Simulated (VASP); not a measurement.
Here is a VASP 6.6.1 calculation.

File INCAR:

```
SYSTEM = Si
ALGO = Normal
DIPOL = 0.5 0.5 0.462
EDIFF = 1E-7
EDIFFG = -0.01
ENCUT = 500
GGA = PE
GGA_COMPAT = .FALSE.
IBRION = 2
IDIPOL = 3
ISIF = 3
ISMEAR = -1
LASPH = .TRUE.
LCHARG = .FALSE.
LDIPOL = .TRUE.
LREAL = .FALSE.
LWAVE = .FALSE.
NELM = 120
NELMDL = -8
NELMIN = 4
NSW = 32
PREC = Accurate
SIGMA = 0.05
```

The input KPOINTS:

```
k-points
0
G
  17 17 1
  0 0 0
```

Contents of POSCAR:

```
Si
1.0
    2.4066861175      0.0000000000      0.0000000000
    0.0000000000      2.4066861175      0.0000000000
    0.0000000000      0.0000000000     23.8000000000
Si
1
Direct
    0.0000000000      0.0000000000      0.4621848740
```

Potentials or basis: VASP PAW PBE potentials, release 64 (Si).

The run is started by

```console
$ cat potpaw_PBE.64/Si/POTCAR > POTCAR
$ mpirun -np 1 vasp_std > vasp.out
```

(1) Predict the space group after relaxing (to 0.1 Å).

(2) Estimate the band gap on the k mesh.

Answers

(1) P4/mmm (No. 123).

(2) zero (bands 2 and 3 overlap by 1.15 eV).

Timing: the PBE cell relaxation behind this needed 53 s on one MPI rank of Intel Xeon 8481C. The host was shared with other jobs.
